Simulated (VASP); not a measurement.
# Cl2 in VASP: relaxation of the atoms with PBE+D3(BJ)

Aim: the relaxation of the atoms of Cl2 with PBE+D3(BJ).

Everything below comes from runs of VASP 6.6.1. Logs are shortened: lines on timing, memory, paths and dates and some standing lists are left out, and cuts for length are marked.

### 1 The cell of the first run

The cell holds a molecule in a box, 2 atoms: a = 12.000 Å, b = 12.000 Å, c = 12.000 Å, α = 90.00°, β = 90.00°, γ = 90.00°.

### 2 Relaxation of the atoms, PBE+D3(BJ)

The input, INCAR:

```
SYSTEM = Cl
ALGO     = Normal         ! electronic algorithm
EDIFF    = 1E-7           ! SCF threshold, eV
EDIFFG   = -0.01          ! ionic threshold
ENCUT    = 450            ! plane-wave cutoff, eV
GGA      = PE             ! functional
GGA_COMPAT= .False.      
IBRION   = 2              ! ionic algorithm
ISIF     = 2              ! what is computed and relaxed
ISMEAR   = 0              ! smearing method
IVDW     = 12             ! dispersion correction
LASPH    = .True.         ! aspherical terms in the spheres
LCHARG   = .False.        ! write CHGCAR
LREAL    = .False.        ! projectors in reciprocal space
LWAVE    = .False.        ! write WAVECAR
NELM     = 120            ! most SCF steps
NELMDL   = -8           
NELMIN   = 4            
NSW      = 80             ! ionic steps
PREC     = Accurate       ! precision mode
SIGMA    = 0.03           ! smearing width, eV
```

The input, KPOINTS:

```
k-points
0
Gamma
  1 1 1
  0 0 0
```

The input, POSCAR:

```
Cl
1.0
   12.0000000000      0.0000000000      0.0000000000
    0.0000000000     12.0000000000      0.0000000000
    0.0000000000      0.0000000000     12.0000000000
Cl
2
Direct
    0.5000000000      0.5000000000      0.4170833300
    0.5000000000      0.5000000000      0.5829166700
```

Potentials or basis: VASP PAW PBE potentials, release 64 (Cl).

The run is started by

```bash
> cat potpaw_PBE.64/Cl/POTCAR > POTCAR
> mpirun -np 1 vasp_gam > vasp.out
```

OUTCAR:

```text
SYSTEM = Cl
   EDIFF = 1E-7
   EDIFFG = -0.01
   ENCUT = 450
   GGA = PE
   IBRION = 2
   ISIF = 2
   ISMEAR = 0
   IVDW = 12
   LASPH = .True.
   LREAL = .False.
   NELM = 120
   NELMDL = -8
   NELMIN = 4
   NSW = 80
   PREC = Accurate
 IVDW          = 12

 ion  position               nearest neighbor table
   1  0.500  0.500  0.417-   2 1.99
   2  0.500  0.500  0.583-   1 1.99

  LATTYP: Found a simple cubic cell.
 ALAT       =    12.0000000000

  Lattice vectors:

 A1 = (  12.0000000000,   0.0000000000,   0.0000000000)
 A2 = (   0.0000000000,  12.0000000000,   0.0000000000)
 A3 = (   0.0000000000,   0.0000000000,  12.0000000000)

Analysis of symmetry for initial positions (statically):
=====================================================================
 Subroutine PRICEL returns:
 Original cell was already a primitive cell.

 Routine SETGRP: Setting up the symmetry group for a
 simple cubic supercell.

 Subroutine GETGRP returns: Found 16 space group operations
 (whereof 16 operations were pure point group operations)
 out of a pool of 48 trial point group operations.

The static configuration has the point symmetry D_4h.

Analysis of symmetry for dynamics (positions and initial velocities):
=====================================================================
 Subroutine PRICEL returns:
 Original cell was already a primitive cell.

 Routine SETGRP: Setting up the symmetry group for a
 simple cubic supercell.

 Subroutine GETGRP returns: Found 16 space group operations
 (whereof 16 operations were pure point group operations)
 out of a pool of 48 trial point group operations.

The dynamic configuration has the point symmetry D_4h.

 Subroutine INISYM returns: Found 16 space group operations
 (whereof 16 operations are pure point group operations),
 and found     1 'primitive' translations

----------------------------------------------------------------------------------------

                                     Primitive cell

  volume of cell :    1728.0000

  direct lattice vectors                    reciprocal lattice vectors
    12.000000000  0.000000000  0.000000000     0.083333333  0.000000000  0.000000000
     0.000000000 12.000000000  0.000000000     0.000000000  0.083333333  0.000000000
     0.000000000  0.000000000 12.000000000     0.000000000  0.000000000  0.083333333

  length of vectors
    12.000000000 12.000000000 12.000000000     0.083333333  0.083333333  0.083333333

  position of ions in fractional coordinates (direct lattice)
     0.500000000  0.500000000  0.417083330
     0.500000000  0.500000000  0.582916670

  ion indices of the primitive-cell ions
   primitive index   ion index
                 1           1
                 2           2

----------------------------------------------------------------------------------------

 KPOINTS: k-points

Automatic generation of k-mesh.
 Grid dimensions read from file:
 generate k-points for:    1    1    1

 Generating k-lattice:

  Cartesian coordinates                     Fractional coordinates (reciprocal lattice)
     0.083333333  0.000000000  0.000000000     1.000000000  0.000000000  0.000000000
     0.000000000  0.083333333  0.000000000     0.000000000  1.000000000  0.000000000
     0.000000000  0.000000000  0.083333333     0.000000000  0.000000000  1.000000000

  Length of vectors
     0.083333333  0.083333333  0.083333333

  Shift w.r.t. Gamma in fractional coordinates (k-lattice)
     0.000000000  0.000000000  0.000000000

 Subroutine IBZKPT returns following result:
 ===========================================

 Found      1 irreducible k-points:

 Following reciprocal coordinates:
            Coordinates               Weight
  0.000000  0.000000  0.000000      1.000000
   k-points           NKPTS =      1   k-points in BZ     NKDIM =      1   number of bands    NBANDS=     11
   number of dos      NEDOS =    301   number of ions     NIONS =      2
   total plane-waves  NPLWV = 592704
   dimension x,y,z NGX =    84 NGY =   84 NGZ =   84
   dimension x,y,z NGXF=   168 NGYF=  168 NGZF=  168
   ions per type =               2
   NGX,Y,Z   is equivalent  to a cutoff of  11.64, 11.64, 11.64 a.u.
   NGXF,Y,Z  is equivalent  to a cutoff of  23.27, 23.27, 23.27 a.u.
 SYSTEM =  Cl
   PREC   = accura    normal or accurate (medium, high low for compatibility)
   ISTART =      0    job   : 0-new  1-cont  2-samecut
   ICHARG =      2    charge: 1-file 2-atom 10-const
   ISPIN  =      1    spin polarized calculation?
   LNONCOLLINEAR =      F non collinear calculations
   LSORBIT =      F    spin-orbit coupling
   LASPH  =      T    aspherical Exc in radial PAW
   ENCUT  =  450.0 eV  33.07 Ry    5.75 a.u.  20.76 20.76 20.76*2*pi/ulx,y,z
   NELM   =    120;   NELMIN=  4; NELMDL= -8     # of ELM steps
   EDIFF  = 0.1E-06   stopping-criterion for ELM
   LREAL  =      F    real-space projection
   EDIFFG = -.1E-01   stopping-criterion for IOM
   NSW    =     80    number of steps for IOM
   IBRION =      2    ionic relax: 0-MD 1-quasi-New 2-CG
   NFREE  =      1    steps in history (QN), initial steepest desc. (CG)
   ISIF   =      2    stress and relaxation
   ISYM   =      2    0-nonsym 1-usesym 2-fastsym
   POTIM  = 0.5000    time-step for ionic-motion
   TEBEG  =    0.0;   TEEND  =   0.0 temperature during run
   PSTRESS=    0.0 pullay stress
   NELECT =      14.0000    total number of electrons
   NUPDOWN=      -1.0000    fix difference up-down
   EMIN   =  10.00;   EMAX   =-10.00  energy-range for DOS
   EFERMI =   0.00;   METHOD = LEGACY
   ISMEAR =     0;   SIGMA  =   0.03  broadening in eV -4-tet -1-fermi 0-gaus
   EFERMI_NEDOS =   21; number of points for ismear=-14 and -15
   IALGO  =     38    algorithm
   IMIX   =      4    mixing-type and parameters
     AMIX     =   0.40;   BMIX     =  1.00
     AMIX_MAG =   1.60;   BMIX_MAG =  1.00
  volume/ion in A,a.u.               =     864.00      5830.56
  Fermi-wavevector in a.u.,A,eV,Ry     =   0.328803  0.621348  1.470948  0.108112
  Thomas-Fermi vector in A             =   1.222706
   LORBIT       =      0    0 simple, 1 ext, 2 COOP (PROOUT), +10 PAW based schemes
   GGA     = PE    functional components
   LHFCALC =     F    Hartree Fock is set to
   AEXX    =    0.0000 exact exchange contribution
   IVDW    =    12    specifies the selected vdW correction
   LEPSILON=     F    determine dielectric tensor
   LRPA    =     F    only Hartree local field effects (RPA)
 conjugate gradient relaxation of ions
 non-spin polarized calculation
 Gauss-broadening in eV      SIGMA  =   0.03
  energy-cutoff  :      450.00
  volume of cell :     1728.00
 maximum number of plane-waves:     18765
 NGX is ok and might be reduce to    84

--------------------------------------- Ionic step        1  -------------------------------------------

 number of electron      13.9999993 magnetization

 Free energy of the ion-electron system (eV)
  ---------------------------------------------------
  ext. energy  EPLUGINS =         0.00000000
  ---------------------------------------------------
  free energy    TOTEN  =        -3.59758312 eV

  energy without entropy =       -3.59758312  energy(sigma->0) =       -3.59758312

------------------------ aborting loop because EDIFF is reached ----------------------------------------

 Edisp (eV)   -0.02850

 E8    (eV) :    -0.0110

  FORCE on cell =-STRESS in cart. coord.  units (eV):
  Direction    XX          YY          ZZ          XY          YZ          ZX
  --------------------------------------------------------------------------------------
  -------------------------------------------------------------------------------------
  Total      -0.03590    -0.03590     0.09688     0.00000     0.00000     0.00000
  in kB      -0.03329    -0.03329     0.08982     0.00000     0.00000     0.00000
  external pressure =        0.01 kB  Pullay stress =        0.00 kB

 VOLUME and BASIS-vectors are now :
 -----------------------------------------------------------------------------
  energy-cutoff  :      450.00
  volume of cell :     1728.00
      direct lattice vectors                 reciprocal lattice vectors
    12.000000000  0.000000000  0.000000000     0.083333333  0.000000000  0.000000000
     0.000000000 12.000000000  0.000000000     0.000000000  0.083333333  0.000000000
     0.000000000  0.000000000 12.000000000     0.000000000  0.000000000  0.083333333

 POSITION                                       TOTAL-FORCE (eV/Angst)
 -----------------------------------------------------------------------------------
      6.00000      6.00000      5.00500         0.000000     -0.000000     -0.067291
      6.00000      6.00000      6.99500         0.000000      0.000000      0.067291
 -----------------------------------------------------------------------------------
    total drift:                                0.000000     -0.000000      0.000000

  FREE ENERGIE OF THE ION-ELECTRON SYSTEM (eV)
  ---------------------------------------------------
  free  energy   TOTEN  =        -3.6260795094 eV

  energy  without entropy=       -3.6260795094  energy(sigma->0) =       -3.62607951

--------------------------------------- Ionic step        2  -------------------------------------------

 number of electron      13.9999992 magnetization

------------------------ aborting loop because EDIFF is reached ----------------------------------------

 Edisp (eV)   -0.02849

 E8    (eV) :    -0.0110

  FORCE on cell =-STRESS in cart. coord.  units (eV):
  Direction    XX          YY          ZZ          XY          YZ          ZX
  --------------------------------------------------------------------------------------
  -------------------------------------------------------------------------------------
  Total      -0.03588    -0.03588    -0.14713    -0.00000    -0.00000     0.00000
  in kB      -0.03327    -0.03327    -0.13642    -0.00000    -0.00000     0.00000
  external pressure =       -0.07 kB  Pullay stress =        0.00 kB

 VOLUME and BASIS-vectors are now :
 -----------------------------------------------------------------------------
  energy-cutoff  :      450.00
  volume of cell :     1728.00
      direct lattice vectors                 reciprocal lattice vectors
    12.000000000  0.000000000  0.000000000     0.083333333  0.000000000  0.000000000
     0.000000000 12.000000000  0.000000000     0.000000000  0.083333333  0.000000000
     0.000000000  0.000000000 12.000000000     0.000000000  0.000000000  0.083333333

 POSITION                                       TOTAL-FORCE (eV/Angst)
 -----------------------------------------------------------------------------------
      6.00000      6.00000      5.00175         0.000000      0.000000      0.054940
      6.00000      6.00000      6.99825        -0.000000     -0.000000     -0.054940
 -----------------------------------------------------------------------------------
    total drift:                                0.000000     -0.000000     -0.000000

  FREE ENERGIE OF THE ION-ELECTRON SYSTEM (eV)
  ---------------------------------------------------
  free  energy   TOTEN  =        -3.6261152959 eV

  energy  without entropy=       -3.6261152959  energy(sigma->0) =       -3.62611530

--------------------------------------- Ionic step        3  -------------------------------------------

 number of electron      13.9999992 magnetization

 Free energy of the ion-electron system (eV)
  ---------------------------------------------------
  ext. energy  EPLUGINS =         0.00000000
  ---------------------------------------------------
  free energy    TOTEN  =        -3.59770432 eV

  energy without entropy =       -3.59770432  energy(sigma->0) =       -3.59770432

 E-fermi :  -6.9192     XC(G=0):  -0.5669

 val. band max:       -7.0901628688   @ k =   0.0000   0.0000   0.0000
 cond. band min:      -4.0316748895   @ k =   0.0000   0.0000   0.0000
 fundamental gap:      3.0584879792
 Fermi energy:        -6.9191702968

 k-point     1 :       0.0000    0.0000    0.0000
  band No.  band energies     occupation
      1     -23.3304      2.00000
      2     -19.0825      2.00000
      3     -11.7622      2.00000
      4      -9.7528      2.00000
      5      -9.7528      2.00000
      6      -7.0902      2.00000
      7      -7.0902      2.00000
      8      -4.0317      0.00000
      9      -0.3301      0.00000
     10       0.7016      0.00000
     11       0.7993      0.00000

------------------------ aborting loop because EDIFF is reached ----------------------------------------

 Edisp (eV)   -0.02849

 E8    (eV) :    -0.0110

  FORCE on cell =-STRESS in cart. coord.  units (eV):
  Direction    XX          YY          ZZ          XY          YZ          ZX
  --------------------------------------------------------------------------------------
  -------------------------------------------------------------------------------------
  Total      -0.03534    -0.03534    -0.03621     0.00000    -0.00000     0.00000
  in kB      -0.03276    -0.03276    -0.03357     0.00000    -0.00000     0.00000
  external pressure =       -0.03 kB  Pullay stress =        0.00 kB

 VOLUME and BASIS-vectors are now :
 -----------------------------------------------------------------------------
  energy-cutoff  :      450.00
  volume of cell :     1728.00
      direct lattice vectors                 reciprocal lattice vectors
    12.000000000  0.000000000  0.000000000     0.083333333  0.000000000  0.000000000
     0.000000000 12.000000000  0.000000000     0.000000000  0.083333333  0.000000000
     0.000000000  0.000000000 12.000000000     0.000000000  0.000000000  0.083333333

 POSITION                                       TOTAL-FORCE (eV/Angst)
 -----------------------------------------------------------------------------------
      6.00000      6.00000      5.00324         0.000000      0.000000     -0.000274
      6.00000      6.00000      6.99676         0.000000     -0.000000      0.000274
 -----------------------------------------------------------------------------------
    total drift:                                0.000000     -0.000000      0.000000

  FREE ENERGIE OF THE ION-ELECTRON SYSTEM (eV)
  ---------------------------------------------------
  free  energy   TOTEN  =        -3.6261963704 eV

  energy  without entropy=       -3.6261963704  energy(sigma->0) =       -3.62619637

 reached required accuracy - stopping structural energy minimisation
```

Run time: 4 min. Hardware: 1 thread of Intel Xeon (Emerald Rapids), shared host; peak memory 1.1 GiB.

What came out:

```yaml
Free_energy: -3.6262 eV
Energy_gained_by_relaxing: 0.1 meV/atom
Ionic_steps: 3
Gap_between_the_frontier_levels: 3.06 eV
Dispersion_energy_per_atom: -0.014 eV
```

Step by step:
```csv
step,energy change (eV),largest force (eV/Å),pressure (GPa)
1,0.0000,0.0673,0.00
2,0.0000,0.0549,-0.01
3,-0.0001,0.0003,0.00
```

Final structure:
```
CELL_PARAMETERS angstrom
12.00000 0.00000 0.00000
0.00000 12.00000 0.00000
0.00000 0.00000 12.00000
ATOMIC_POSITIONS crystal
Cl 0.50000 0.50000 0.41694
Cl 0.50000 0.50000 0.58306
```
